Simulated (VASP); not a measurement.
# InSb (Imm2) in VASP: single point with PBE

Aim: the single point of InSb with PBE.

Program: VASP 6.6.1. These are calculated values, not measurements. Logs are shortened: lines on timing, memory, paths and dates and some standing lists are left out, and cuts for length are marked.

## (1) The cell of the first run

It takes space group Imm2 (No. 44, orthorhombic). Conventional cell: a = 4.582 Å, b = 4.674 Å, c = 6.480 Å, α = 90.00°, β = 90.00°, γ = 90.00°. In (site symmetry mm2) has 4 Sb at 2.81 to 2.84 Å within 3.7 Å. Within 3.7 Å of Sb (site symmetry mm2) lie 4 In at 2.81 to 2.84 Å.

## (2) Single point, PBE

File INCAR:

```
SYSTEM = InSb
  PREC = Accurate
  ENCUT = 520
  EDIFF = 1E-6
  ISMEAR = 0
  SIGMA = 0.01
  LREAL = .False.
  LASPH = .True.
  NELM = 60
  ALGO = Normal
  ISIF = 2
  LWAVE = .False.
  LCHARG = .False.
  GGA = PE
  NBANDS = 26
```

File KPOINTS:

```
regular mesh
0
Gamma
  6 4 6
  0 0 0
```

File POSCAR:

```
InSb
1.0
    4.5820519421      0.0000000000      0.0000000000
    0.0000000000      6.4800000000      0.0000000000
    0.0000000000      0.0000000000      4.6736929809
In Sb
2 2
Direct
    0.0000000000      0.0000000000      0.0000000000
    0.5000000000      0.5000000000      0.5000000000
    0.5000000000      0.2500000000      0.0000000000
    0.0000000000      0.7500000000      0.5000000000
```

Potentials or basis: VASP PAW PBE potentials, release 64 (In_d, Sb).

The run is started by

```console
cat potpaw_PBE.64/In_d/POTCAR potpaw_PBE.64/Sb/POTCAR > POTCAR
mpirun -np 1 vasp_std > vasp.out
```

OUTCAR:

```text
SYSTEM = InSb
   PREC = Accurate
   ENCUT = 520
   EDIFF = 1E-6
   ISMEAR = 0
   LREAL = .False.
   LASPH = .True.
   NELM = 60
   ISIF = 2
   GGA = PE

 ion  position               nearest neighbor table
   1  0.000  0.000  0.000-   3 2.81   3 2.81   4 2.84   4 2.84
   2  0.500  0.500  0.500-   4 2.81   4 2.81   3 2.84   3 2.84
   3  0.500  0.250  0.000-   1 2.81   1 2.81   2 2.84   2 2.84
   4  0.000  0.750  0.500-   2 2.81   2 2.81   1 2.84   1 2.84

  LATTYP: Found a simple orthorhombic cell.
 ALAT       =     4.5820519421
 B/A-ratio  =     1.0200000000
 C/A-ratio  =     1.4142135624

  Lattice vectors:

 A1 = (  -4.5820519421,   0.0000000000,   0.0000000000)
 A2 = (   0.0000000000,   0.0000000000,   4.6736929809)
 A3 = (   0.0000000000,   6.4800000000,   0.0000000000)

Analysis of symmetry for initial positions (statically):
=====================================================================
 Subroutine PRICEL returns following result:

  LATTYP: Found a body centered orthorhombic cell.
 ALAT       =     4.5820519421
 B/A-ratio  =     1.0200000000
 C/A-ratio  =     1.4142135624

  Lattice vectors:

 A1 = (   2.2910259710,   3.2400000000,   2.3368464905)
 A2 = (  -2.2910259710,   3.2400000000,  -2.3368464905)
 A3 = (  -2.2910259710,  -3.2400000000,   2.3368464904)

   2 primitive cells build up your supercell.

 Routine SETGRP: Setting up the symmetry group for a
 simple orthorhombic supercell.

 Subroutine GETGRP returns: Found  4 space group operations
 (whereof  4 operations were pure point group operations)
 out of a pool of  8 trial point group operations.

The static configuration has the point symmetry C_2v.

Analysis of symmetry for dynamics (positions and initial velocities):
=====================================================================
 Subroutine PRICEL returns following result:

  LATTYP: Found a body centered orthorhombic cell.
 ALAT       =     4.5820519421
 B/A-ratio  =     1.0200000000
 C/A-ratio  =     1.4142135624

  Lattice vectors:

 A1 = (   2.2910259710,   3.2400000000,   2.3368464905)
 A2 = (  -2.2910259710,   3.2400000000,  -2.3368464905)
[... 103 lines left out ...]
   ISTART =      0    job   : 0-new  1-cont  2-samecut
   ICHARG =      2    charge: 1-file 2-atom 10-const
   ISPIN  =      1    spin polarized calculation?
   LNONCOLLINEAR =      F non collinear calculations
   LSORBIT =      F    spin-orbit coupling
   LASPH  =      T    aspherical Exc in radial PAW
   ENCUT  =  520.0 eV  38.22 Ry    6.18 a.u.   8.52 12.05  8.69*2*pi/ulx,y,z
   NELM   =     60;   NELMIN=  2; NELMDL= -5     # of ELM steps
   EDIFF  = 0.1E-05   stopping-criterion for ELM
   LREAL  =      F    real-space projection
   EDIFFG = 0.1E-04   stopping-criterion for IOM
   NSW    =      0    number of steps for IOM
   IBRION =     -1    ionic relax: 0-MD 1-quasi-New 2-CG
   NFREE  =      0    steps in history (QN), initial steepest desc. (CG)
   ISIF   =      2    stress and relaxation
   ISYM   =      2    0-nonsym 1-usesym 2-fastsym
   POTIM  = 0.5000    time-step for ionic-motion
   TEBEG  =    0.0;   TEEND  =   0.0 temperature during run
   PSTRESS=    0.0 pullay stress
   NELECT =      36.0000    total number of electrons
   NUPDOWN=      -1.0000    fix difference up-down
   EMIN   =  10.00;   EMAX   =-10.00  energy-range for DOS
   EFERMI =   0.00;   METHOD = LEGACY
   ISMEAR =     0;   SIGMA  =   0.01  broadening in eV -4-tet -1-fermi 0-gaus
   EFERMI_NEDOS =   21; number of points for ismear=-14 and -15
   IALGO  =     38    algorithm
   IMIX   =      4    mixing-type and parameters
     AMIX     =   0.40;   BMIX     =  1.00
     AMIX_MAG =   1.60;   BMIX_MAG =  1.00
  volume/ion in A,a.u.               =      34.69       234.12
  Fermi-wavevector in a.u.,A,eV,Ry     =   1.044104  1.973071 14.832446  1.090154
  Thomas-Fermi vector in A             =   2.178843
   LORBIT       =      0    0 simple, 1 ext, 2 COOP (PROOUT), +10 PAW based schemes
   GGA     = PE    functional components
   LHFCALC =     F    Hartree Fock is set to
   AEXX    =    0.0000 exact exchange contribution
   IVDW    =     0    specifies the selected vdW correction
   LEPSILON=     F    determine dielectric tensor
   LRPA    =     F    only Hartree local field effects (RPA)
 non-spin polarized calculation
 Gauss-broadening in eV      SIGMA  =   0.01
  energy-cutoff  :      520.00
  volume of cell :      138.77
 maximum number of plane-waves:      3762
 NGX is ok and might be reduce to    36
   NGX = 17   NGY = 25   NGZ = 17

 number of electron      35.9999988 magnetization

 Free energy of the ion-electron system (eV)
  ---------------------------------------------------
  ext. energy  EPLUGINS =         0.00000000
  ---------------------------------------------------
  free energy    TOTEN  =       -13.83675986 eV

  energy without entropy =      -13.83674883  energy(sigma->0) =      -13.83675435

 E-fermi :   4.9147     XC(G=0):  -8.5983

 val. band max:        4.9006879936   @ k =   0.0000   0.0000   0.0000
 cond. band min:       4.9286882619   @ k =   0.0000   0.0000   0.0000
 fundamental gap:      0.0280002683
 Fermi energy:         4.9146881276

 k-point     1 :       0.0000    0.0000    0.0000
  band No.  band energies     occupation
      1      -9.7438      2.00000
      2      -9.6743      2.00000
      3      -9.6683      2.00000
      4      -9.6671      2.00000
      5      -9.6343      2.00000
      6      -9.6250      2.00000
[... 685 lines left out ...]
     25      11.2724      0.00000
     26      11.2724      0.00000

 [... further k-points ...]

------------------------ aborting loop because EDIFF is reached ----------------------------------------

  FORCE on cell =-STRESS in cart. coord.  units (eV):
  Direction    XX          YY          ZZ          XY          YZ          ZX
  --------------------------------------------------------------------------------------
  -------------------------------------------------------------------------------------
  Total        2.6907670      1.9105637      1.0592690      0.0000000      0.0000000      0.0000000
  in kB       31.0664398     22.0585471     12.2298645      0.0000000      0.0000000      0.0000000
  external PRESSURE =      21.7849505 kB  Pullay stress =       0.0000000 kB

 VOLUME and BASIS-vectors are now :
 -----------------------------------------------------------------------------
  energy-cutoff  :      520.00
  volume of cell :      138.77
      direct lattice vectors                 reciprocal lattice vectors
     4.582051942  0.000000000  0.000000000     0.218242834  0.000000000  0.000000000
     0.000000000  6.480000000  0.000000000     0.000000000  0.154320988  0.000000000
     0.000000000  0.000000000  4.673692981     0.000000000  0.000000000  0.213963562

 POSITION                                       TOTAL-FORCE (eV/Angst)
 -----------------------------------------------------------------------------------
      0.00000      0.00000      0.00000         0.000000     -0.155401      0.000000
      2.29103      3.24000      2.33685        -0.000000     -0.155401     -0.000000
      2.29103      1.62000      0.00000         0.000000      0.155401     -0.000000
      0.00000      4.86000      2.33685         0.000000      0.155401      0.000000
 -----------------------------------------------------------------------------------
    total drift:                                0.000000      0.000884      0.000000

  FREE ENERGIE OF THE ION-ELECTRON SYSTEM (eV)
  ---------------------------------------------------
  free  energy   TOTEN  =       -13.8367598641 eV

  energy  without entropy=      -13.8367488269  energy(sigma->0) =      -13.83675435
```

stdout:

```text
POSCAR found type information on POSCAR InSb
 POSCAR found :  2 types and       4 ions
 scaLAPACK will be used
 LDA part: xc-table for (Slater+PW92), standard interpolation
 POSCAR, INCAR and KPOINTS ok, starting setup
 FFT: planning ... GRIDC
 FFT: planning ... GRID_SOFT
 FFT: planning ... GRID
 WAVECAR not read
 entering main loop
```

It took 3.5 min on 1 thread of Intel Xeon 8259CL, shared host; peak memory 0.33 GiB.

Results:

* Free energy: -13.8368 eV
* Pressure: 2.2 GPa
* Largest force: 0.155 eV/Å
* Band gap on the k mesh: 0.03 eV

Forces in eV/Å, atoms in the order of the input:
```
In   0.000 -0.155  0.000
In   0.000 -0.155  0.000
Sb   0.000  0.155  0.000
Sb   0.000  0.155  0.000
```

Stress tensor (GPa, compression positive):
```
3.11 0.00 0.00
0.00 2.21 0.00
0.00 0.00 1.22
```

Levels at points of the mesh, in eV from the valence-band top:
```csv
k point,band 16,band 17,band 18,band 19,band 20,band 21
"(0.00, 0.00, 0.00)",-0.32,-0.04,0.00,0.03,1.23,1.41
"(0.50, 0.00, 0.00)",-2.64,-1.10,-1.10,1.87,1.87,4.41
"(0.00, 0.50, 0.00)",-1.48,-1.36,-1.36,1.53,1.53,2.49
"(0.50, 0.50, 0.00)",-1.04,-0.99,-0.99,0.44,0.44,3.69
"(0.00, 0.00, 0.50)",-2.66,-1.03,-1.03,2.04,2.04,4.45
"(0.50, 0.00, 0.50)",-2.19,-2.18,-2.18,1.36,1.36,1.39
"(0.00, 0.50, 0.50)",-0.98,-0.91,-0.91,0.55,0.55,3.79
"(0.50, 0.50, 0.50)",-2.78,-2.66,-2.66,3.48,3.48,4.02
```

Caveat: spin-orbit coupling is left out, which moves the levels of the heavy elements. A k mesh can miss the band edges.
